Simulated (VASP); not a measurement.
# SnTe in VASP: a series of runs

Runs on SnTe. Level: PBE+D3(BJ). Tasks: single point.

Program: VASP 6.6.1. These are calculated values, not measurements. Logs are shortened: lines on timing, memory, paths and dates and some standing lists are left out, and cuts for length are marked.

**1. The cell of the first run**

The cell holds layers a few Å apart, 4 atoms: a = 4.456 Å, b = 4.456 Å, c = 9.746 Å, α = 62.79°, β = 62.79°, γ = 60.00°.

**2. Single point, PBE+D3(BJ)**

Contents of INCAR:

```
SYSTEM = SnTe
PREC = Accurate
ENCUT = 400
EDIFF = 1E-6
ISMEAR = 0
SIGMA = 0.3
LREAL = .False.
LASPH = .True.
NELM = 120
ALGO = Normal
ISIF = 2
LWAVE = .False.
LCHARG = .False.
GGA = PE
IVDW = 12
NBANDS = 28
GGA_COMPAT = .False.
NELMDL = -8
```

Contents of KPOINTS:

```
Automatic mesh
0
Gamma
  4 4 4
  0 0 0
```

Contents of POSCAR:

```
SnTe
1.0
    0.0000000000      3.1508500000      3.1508500000
    3.1508500000      0.0000000000      3.1508500000
    6.8790502692      6.8790502692     -0.5773502692
Sn Te
2 2
Direct
    0.0000000000      0.0000000000      0.0000000000
    0.0402743016      0.0402743016      0.4395885476
    0.5201371508      0.5201371508      0.2197942738
    0.5604114524      0.5604114524      0.6593828214
```

Potentials or basis: VASP PAW PBE potentials, release 64 (Sn_d, Te).

Launch:

```
$ cat potpaw_PBE.64/Sn_d/POTCAR potpaw_PBE.64/Te/POTCAR > POTCAR
$ mpirun -np 1 vasp_std > vasp.out
```

OUTCAR:

```text
SYSTEM = SnTe
   PREC = Accurate
   ENCUT = 400
   EDIFF = 1E-6
   ISMEAR = 0
   LREAL = .False.
   LASPH = .True.
   NELM = 120
   ISIF = 2
   GGA = PE
   IVDW = 12
   NELMDL = -8
 IVDW          = 12

 ion  position               nearest neighbor table
   1  0.000  0.000  0.000-   3 3.15   3 3.15   3 3.15
   2  0.040  0.040  0.440-   4 3.15   4 3.15   3 3.15   4 3.15   3 3.15   3 3.15
   3  0.520  0.520  0.220-   1 3.15   1 3.15   2 3.15   1 3.15   2 3.15   2 3.15
   4  0.560  0.560  0.659-   2 3.15   2 3.15   2 3.15

  LATTYP: Found a trigonal (rhomboedric) cell.
 ALAT       =     8.6671960345
 COS(alpha) =     0.8678405514

  Lattice vectors:

 A1 = (   6.8790502692,   3.7282002692,  -3.7282002692)
 A2 = (   3.7282002692,   3.7282002692,  -6.8790502692)
 A3 = (   3.7282002692,   6.8790502692,  -3.7282002692)

Analysis of symmetry for initial positions (statically):
=====================================================================
 Subroutine PRICEL returns:
 Original cell was already a primitive cell.

 Routine SETGRP: Setting up the symmetry group for a
 trigonal (rhombohedral) supercell.

 Subroutine GETGRP returns: Found  6 space group operations
 (whereof  6 operations were pure point group operations)
 out of a pool of 12 trial point group operations.

The static configuration has the point symmetry C_3v.

Analysis of symmetry for dynamics (positions and initial velocities):
=====================================================================
 Subroutine PRICEL returns:
 Original cell was already a primitive cell.

 Routine SETGRP: Setting up the symmetry group for a
 trigonal (rhombohedral) supercell.

 Subroutine GETGRP returns: Found  6 space group operations
 (whereof  6 operations were pure point group operations)
 out of a pool of 12 trial point group operations.

The dynamic configuration has the point symmetry C_3v.

 Subroutine INISYM returns: Found  6 space group operations
 (whereof  6 operations are pure point group operations),
 and found     1 'primitive' translations

----------------------------------------------------------------------------------------

                                     Primitive cell

  volume of cell :     142.3203

  direct lattice vectors                    reciprocal lattice vectors
     0.000000000  3.150850000  3.150850000    -0.152296317  0.165078360  0.152296317
     3.150850000  0.000000000  3.150850000     0.165078360 -0.152296317  0.152296317
     6.879050269  6.879050269 -0.577350269     0.069757137  0.069757137 -0.069757137

  length of vectors
     4.455974803  4.455974803  9.745563018     0.271365438  0.271365438  0.120822905

  position of ions in fractional coordinates (direct lattice)
     0.000000000  0.000000000  0.000000000
     0.040274302  0.040274302  0.439588548
     0.520137151  0.520137151  0.219794274
     0.560411452  0.560411452  0.659382821

  ion indices of the primitive-cell ions
   primitive index   ion index
                 1           1
                 2           2
                 3           3
                 4           4

----------------------------------------------------------------------------------------

 KPOINTS: Automatic mesh

Automatic generation of k-mesh.
 Grid dimensions read from file:
 generate k-points for:    4    4    4

 Generating k-lattice:

  Cartesian coordinates                     Fractional coordinates (reciprocal lattice)
    -0.038074079  0.041269590  0.038074079     0.250000000  0.000000000 -0.000000000
     0.041269590 -0.038074079  0.038074079     0.000000000  0.250000000 -0.000000000
     0.017439284  0.017439284 -0.017439284     0.000000000  0.000000000  0.250000000

  Length of vectors
     0.067841360  0.067841360  0.030205726

  Shift w.r.t. Gamma in fractional coordinates (k-lattice)
     0.000000000  0.000000000  0.000000000

 Subroutine IBZKPT returns following result:
 ===========================================

 Found     13 irreducible k-points:

 Following reciprocal coordinates:
            Coordinates               Weight
  0.000000  0.000000  0.000000      1.000000
  0.250000  0.000000  0.000000      6.000000
  0.500000  0.000000  0.000000      3.000000
  0.250000  0.250000  0.000000      6.000000
  0.500000  0.250000  0.000000      6.000000
 -0.250000  0.250000  0.000000      6.000000
  0.000000  0.000000  0.250000      2.000000
  0.250000  0.000000  0.250000      6.000000
  0.500000  0.000000  0.250000      6.000000
 -0.250000  0.000000  0.250000      6.000000
  0.500000  0.250000  0.250000     12.000000
  0.000000  0.000000  0.500000      1.000000
  0.500000  0.000000  0.500000      3.000000
   k-points           NKPTS =     13   k-points in BZ     NKDIM =     13   number of bands    NBANDS=     28
   number of dos      NEDOS =    301   number of ions     NIONS =      4
   total plane-waves  NPLWV =  57600
   dimension x,y,z NGX =    30 NGY =   30 NGZ =   64
   dimension x,y,z NGXF=    60 NGYF=   60 NGZF=  128
   ions per type =               2   2
   NGX,Y,Z   is equivalent  to a cutoff of  11.19, 11.19, 10.92 a.u.
   NGXF,Y,Z  is equivalent  to a cutoff of  22.39, 22.39, 21.84 a.u.
 SYSTEM =  SnTe
   PREC   = accura    normal or accurate (medium, high low for compatibility)
   ISTART =      0    job   : 0-new  1-cont  2-samecut
   ICHARG =      2    charge: 1-file 2-atom 10-const
   ISPIN  =      1    spin polarized calculation?
   LNONCOLLINEAR =      F non collinear calculations
   LSORBIT =      F    spin-orbit coupling
   LASPH  =      T    aspherical Exc in radial PAW
   ENCUT  =  400.0 eV  29.40 Ry    5.42 a.u.   7.27  7.27 15.89*2*pi/ulx,y,z
   NELM   =    120;   NELMIN=  2; NELMDL= -8     # of ELM steps
   EDIFF  = 0.1E-05   stopping-criterion for ELM
   LREAL  =      F    real-space projection
   EDIFFG = 0.1E-04   stopping-criterion for IOM
   NSW    =      0    number of steps for IOM
   IBRION =     -1    ionic relax: 0-MD 1-quasi-New 2-CG
   NFREE  =      0    steps in history (QN), initial steepest desc. (CG)
   ISIF   =      2    stress and relaxation
   ISYM   =      2    0-nonsym 1-usesym 2-fastsym
   POTIM  = 0.5000    time-step for ionic-motion
   TEBEG  =    0.0;   TEEND  =   0.0 temperature during run
   PSTRESS=    0.0 pullay stress
   NELECT =      40.0000    total number of electrons
   NUPDOWN=      -1.0000    fix difference up-down
   EMIN   =  10.00;   EMAX   =-10.00  energy-range for DOS
   EFERMI =   0.00;   METHOD = LEGACY
   ISMEAR =     0;   SIGMA  =   0.30  broadening in eV -4-tet -1-fermi 0-gaus
   EFERMI_NEDOS =   21; number of points for ismear=-14 and -15
   IALGO  =     38    algorithm
   IMIX   =      4    mixing-type and parameters
     AMIX     =   0.40;   BMIX     =  1.00
     AMIX_MAG =   1.60;   BMIX_MAG =  1.00
  volume/ion in A,a.u.               =      35.58       240.11
  Fermi-wavevector in a.u.,A,eV,Ry     =   1.072357  2.026460 15.646001  1.149949
  Thomas-Fermi vector in A             =   2.208124
   LORBIT       =      0    0 simple, 1 ext, 2 COOP (PROOUT), +10 PAW based schemes
   GGA     = PE    functional components
   LHFCALC =     F    Hartree Fock is set to
   AEXX    =    0.0000 exact exchange contribution
   IVDW    =    12    specifies the selected vdW correction
   LEPSILON=     F    determine dielectric tensor
   LRPA    =     F    only Hartree local field effects (RPA)
 non-spin polarized calculation
 Gauss-broadening in eV      SIGMA  =   0.30
  energy-cutoff  :      400.00
  volume of cell :      142.32
 maximum number of plane-waves:      2618
 NGX is ok and might be reduce to    30

 number of electron      39.9999998 magnetization

 Free energy of the ion-electron system (eV)
  ---------------------------------------------------
  ext. energy  EPLUGINS =         0.00000000
  ---------------------------------------------------
  free energy    TOTEN  =       -14.74099119 eV

  energy without entropy =      -14.71900467  energy(sigma->0) =      -14.72999793

 E-fermi :   5.3252     XC(G=0):  -8.8956

 val. band max:        5.2481933485   @ k =   0.5000   0.0000   0.0000
 cond. band min:       5.5826296454   @ k =   0.0000   0.0000   0.0000
 fundamental gap:      0.3344362969
 Fermi energy:         5.3251517700

 k-point     1 :       0.0000    0.0000    0.0000
  band No.  band energies     occupation
      1     -16.6063      2.00000
      2     -16.6063      2.00000
      3     -16.5880      2.00000
      4     -16.5880      2.00000
      5     -16.5855      2.00000
      6     -16.2083      2.00000
[... 20 lines left out ...]
     27      10.6101      0.00000
     28      10.8860      0.00000

 k-point     2 :       0.2500    0.0000    0.0000
  band No.  band energies     occupation
      1     -16.6071      2.00000
      2     -16.6023      2.00000
      3     -16.5904      2.00000
      4     -16.5884      2.00000
      5     -16.5833      2.00000
      6     -16.2116      2.00000
[... 20 lines left out ...]
     27       9.8262      0.00000
     28      10.7974      0.00000

 k-point     3 :       0.5000    0.0000    0.0000
  band No.  band energies     occupation
      1     -16.6084      2.00000
      2     -16.5985      2.00000
      3     -16.5927      2.00000
      4     -16.5889      2.00000
      5     -16.5810      2.00000
      6     -16.2154      2.00000
[... 20 lines left out ...]
     27      10.9480      0.00000
     28      12.5406      0.00000

 k-point     4 :       0.2500    0.2500    0.0000
  band No.  band energies     occupation
      1     -16.6071      2.00000
      2     -16.6023      2.00000
      3     -16.5904      2.00000
      4     -16.5884      2.00000
      5     -16.5833      2.00000
      6     -16.2116      2.00000
[... 237 lines left out ...]
     27      10.5519      0.00000
     28      10.7737      0.00000

 k-point    12 :       0.0000    0.0000    0.5000
  band No.  band energies     occupation
      1     -16.6063      2.00000
      2     -16.6063      2.00000
      3     -16.5880      2.00000
      4     -16.5880      2.00000
      5     -16.5855      2.00000
      6     -16.2083      2.00000
[... 20 lines left out ...]
     27      10.5824      0.00000
     28      11.1171      0.00000

 k-point    13 :       0.5000    0.0000    0.5000
  band No.  band energies     occupation
      1     -16.6084      2.00000
      2     -16.5985      2.00000
      3     -16.5927      2.00000
      4     -16.5889      2.00000
      5     -16.5810      2.00000
      6     -16.2154      2.00000
[... 20 lines left out ...]
     27       9.2259      0.00000
     28      10.2595      0.00000

------------------------ aborting loop because EDIFF is reached ----------------------------------------

 Edisp (eV)   -1.48492

 E8    (eV) :    -0.7008

  FORCE on cell =-STRESS in cart. coord.  units (eV):
  Direction    XX          YY          ZZ          XY          YZ          ZX
  --------------------------------------------------------------------------------------
  -------------------------------------------------------------------------------------
  Total      -2.35269    -2.35269    -2.35269    -0.49251     0.49251     0.49251
  in kB     -26.48552   -26.48552   -26.48552    -5.54446     5.54446     5.54446
  external pressure =      -26.49 kB  Pullay stress =        0.00 kB

 VOLUME and BASIS-vectors are now :
 -----------------------------------------------------------------------------
  energy-cutoff  :      400.00
  volume of cell :      142.32
      direct lattice vectors                 reciprocal lattice vectors
     0.000000000  3.150850000  3.150850000    -0.152296317  0.165078360  0.152296317
     3.150850000  0.000000000  3.150850000     0.165078360 -0.152296317  0.152296317
     6.879050269  6.879050269 -0.577350269     0.069757137  0.069757137 -0.069757137

 POSITION                                       TOTAL-FORCE (eV/Angst)
 -----------------------------------------------------------------------------------
      0.00000      0.00000      0.00000        -0.118308     -0.118308      0.118308
      3.15085      3.15085      0.00000         0.799625      0.799625     -0.799625
      3.15085      3.15085      3.15085        -0.477097     -0.477097      0.477097
      6.30170      6.30170      3.15085        -0.204219     -0.204219      0.204219
 -----------------------------------------------------------------------------------
    total drift:                                0.000698      0.000698     -0.000667

  FREE ENERGIE OF THE ION-ELECTRON SYSTEM (eV)
  ---------------------------------------------------
  free  energy   TOTEN  =       -16.2259150211 eV

  energy  without entropy=      -16.2039284988  energy(sigma->0) =      -16.21492176
```

Wall time 43 s (1 thread of Intel Xeon (Emerald Rapids), shared host); peak memory 0.24 GiB.

What came out:

- Free energy: -16.2259 eV
- Largest force: 1.385 eV/Å
- Band gap on the k mesh: zero (bands 20 and 21 overlap by 0.33 eV)
- Dispersion energy per atom: -0.371 eV

Forces on the atoms (eV/Å):
```
Sn  -0.118 -0.118  0.118
Sn   0.800  0.800 -0.800
Te  -0.477 -0.477  0.477
Te  -0.204 -0.204  0.204
```

Levels at points of the mesh, in eV from the Fermi level:
| k point | band 17 | band 18 | band 19 | band 20 | band 21 | band 22 | band 23 | band 24 |
| --- | --- | --- | --- | --- | --- | --- | --- | --- |
| (0.00, 0.00, 0.00) | -1.93 | -0.79 | -0.79 | 0.26 | 0.58 | 1.11 | 1.11 | 2.90 |
| (0.50, 0.00, 0.00) | -3.11 | -1.72 | -1.29 | -0.32 | -0.08 | 0.63 | 1.01 | 2.98 |
| (0.00, 0.00, 0.50) | -1.08 | -0.84 | -0.84 | -0.72 | 1.50 | 1.50 | 1.53 | 2.12 |
| (0.50, 0.00, 0.50) | -2.97 | -2.25 | -1.82 | -1.64 | 1.56 | 1.95 | 2.51 | 2.97 |

Caveat: the k points lie up to 0.41 Å⁻¹ apart; three body term missing; so wide a smearing shifts energies and pressures; spin-orbit coupling is left out, which moves the levels of the heavy elements.

**3. Single point, PBE+D3(BJ)**

This run uses another cell than the first one, of 44.18 Å³/atom.

Contents of INCAR:

```
SYSTEM = SnTe
  PREC = Accurate
  ENCUT = 400
  EDIFF = 1E-6
  ISMEAR = 0
  SIGMA = 0.3
  LREAL = .False.
  LASPH = .True.
  NELM = 120
  ALGO = Normal
  ISIF = 2
  LWAVE = .False.
  LCHARG = .True.
  GGA = PE
  IVDW = 12
  LELF = .True.
  LVHAR = .True.
  NBANDS = 28
  GGA_COMPAT = .False.
  NELMDL = -8
```

Contents of KPOINTS:

```
regular mesh
0
Gamma
  4 4 4
  0 0 0
```

Contents of POSCAR:

```
SnTe
1.0
    0.0000000000      3.1508500000      3.1508500000
    3.1508500000      0.0000000000      3.1508500000
    8.0337508076      8.0337508076     -1.7320508076
Sn Te
2 2
Direct
    0.0000000000      0.0000000000      0.0000000000
    0.0973086720      0.0973086720      0.3540369921
    0.5486543360      0.5486543360      0.1770184960
    0.6459630079      0.6459630079      0.5310554881
```

Potentials or basis: VASP PAW PBE potentials, release 64 (Sn_d, Te).

Launch:

```
$ cat potpaw_PBE.64/Sn_d/POTCAR potpaw_PBE.64/Te/POTCAR > POTCAR
$ mpirun -np 1 vasp_std > vasp.out
```

It took 57 s on 1 thread of Intel Xeon 8481C, shared host; peak memory 0.26 GiB.

It converged, with:

* Free energy: -15.6055 eV
* Largest force: 1.792 eV/Å
* Band gap on the k mesh: 0.46 eV (least direct gap 0.61 eV)
* Dispersion energy per atom: -0.318 eV

Forces on the atoms (eV/Å):
```
Sn   0.258  0.258 -0.258
Sn   1.035  1.035 -1.035
Te  -0.613 -0.613  0.613
Te  -0.681 -0.681  0.681
```

Levels at points of the mesh, in eV from the valence-band top:
```tsv
k point	band 16	band 17	band 18	band 19	band 20	band 21	band 22	band 23	band 24	band 25
(0.00, 0.00, 0.00)	-1.81	-1.44	-0.35	-0.35	0.00	0.61	1.50	1.50	2.52	3.13
(0.50, 0.00, 0.00)	-2.90	-2.62	-1.68	-1.02	-0.72	0.46	1.39	1.62	3.47	3.99
(0.00, 0.00, 0.50)	-1.81	-1.09	-0.49	-0.35	-0.35	0.94	1.52	1.52	2.28	3.09
(0.50, 0.00, 0.50)	-2.90	-2.58	-1.75	-1.03	-0.92	0.74	1.69	1.75	3.23	3.77
```

Caveat: three body term missing; so wide a smearing shifts energies and pressures; semilocal functionals underestimate gaps, and a narrow one can read as zero; spin-orbit coupling is left out, which moves the levels of the heavy elements.

(Part 1 of 2 ends here.)

The gap in the log of VASP goes by the Fermi energy; the results here count the filled bands.